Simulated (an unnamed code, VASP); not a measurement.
**GaP in VASP and in the unnamed code**

```xyz
54
Lattice="0.0000 8.1758 8.1758 8.1758 0.0000 8.1758 8.1758 8.1758 0.0000" Properties=species:S:1:pos:R:3 pbc="T T T"
Ga    0.0000    0.0000    0.0000
Ga    2.7252    2.7252    0.0000
Ga    5.4505    5.4505    0.0000
Ga    2.7252    0.0000    2.7252
Ga    5.4505    2.7252    2.7252
Ga    8.1758    5.4505    2.7252
Ga    5.4505    0.0000    5.4505
Ga    8.1758    2.7252    5.4505
Ga   10.9010    5.4505    5.4505
Ga    0.0000    2.7252    2.7252
Ga    2.7252    5.4505    2.7252
Ga    5.4505    8.1758    2.7252
Ga    2.7252    2.7252    5.4505
Ga    5.4505    5.4505    5.4505
Ga    8.1758    8.1758    5.4505
Ga    5.4505    2.7252    8.1758
Ga    8.1758    5.4505    8.1758
Ga   10.9010    8.1758    8.1758
Ga    0.0000    5.4505    5.4505
Ga    2.7252    8.1758    5.4505
Ga    5.4505   10.9010    5.4505
Ga    2.7252    5.4505    8.1758
Ga    5.4505    8.1758    8.1758
Ga    8.1758   10.9010    8.1758
Ga    5.4505    5.4505   10.9010
Ga    8.1758    8.1758   10.9010
Ga   10.9010   10.9010   10.9010
P     1.3626    1.3626    1.3626
P     4.0879    4.0879    1.3626
P     6.8131    6.8131    1.3626
P     4.0879    1.3626    4.0879
P     6.8131    4.0879    4.0879
P     9.5384    6.8131    4.0879
P     6.8131    1.3626    6.8131
P     9.5384    4.0879    6.8131
P    12.2636    6.8131    6.8131
P     1.3626    4.0879    4.0879
P     4.0879    6.8131    4.0879
P     6.8131    9.5384    4.0879
P     4.0879    4.0879    6.8131
P     6.8131    6.8131    6.8131
P     9.5384    9.5384    6.8131
P     6.8131    4.0879    9.5384
P     9.5384    6.8131    9.5384
P    12.2636    9.5384    9.5384
P     1.3626    6.8131    6.8131
P     4.0879    9.5384    6.8131
P     6.8131   12.2636    6.8131
P     4.0879    6.8131    9.5384
P     6.8131    9.5384    9.5384
P     9.5384   12.2636    9.5384
P     6.8131    6.8131   12.2636
P     9.5384    9.5384   12.2636
P    12.2636   12.2636   12.2636
```

Alike in both runs: task single point; functional PBE; k mesh 1 × 1 × 1; occupations gaussian, width 0.05 eV; no spin polarisation.

|  | VASP | unnamed code |
| --- | --- | --- |
| version | VASP 6.6.1 | unnamed code |
| potentials or method | VASP PAW PBE potentials, release 64 (Ga_d, P) | scalar-relativistic, plane waves, PAW |
| plane-wave cutoff (eV) | 570 | 420 |
| valence electrons in the cell | 486 | 486 |

|  | VASP | unnamed code | unnamed code less VASP |
| --- | --- | --- | --- |
| gap on the k mesh at the Fermi level (eV) | 1.70 | 1.70 | +0.001 |

With one functional, cell and mesh, what is left measures potentials, basis and numerics. The unnamed code's warnings: structure snapped to symmetry.

The k mesh is coarse, so the values compare programs but aren't converged.

Time and hardware:

|  | VASP | unnamed code |
| --- | --- | --- |
| wall time | not given | 3.9 s |
| run on | 8 cores (one MPI rank each) | 8 threads |
| processor | Intel Xeon Platinum 8259CL (Skylake/Cascade Lake) | Intel Xeon Platinum 8259CL (Skylake/Cascade Lake) |
| launch command | `mpirun -np 8 vasp_gam > vasp.out` | `dft run input.yaml --threads 8 --pin off --max-ram 16384MiB --backend cpu --events-out ev --progress --plain --runs-dir out` |

Each run was timed once on a host shared with other jobs, which can slow it. A run may also have computed things that aren't shown. The unnamed code was a development build. These times show the scale of the cost.
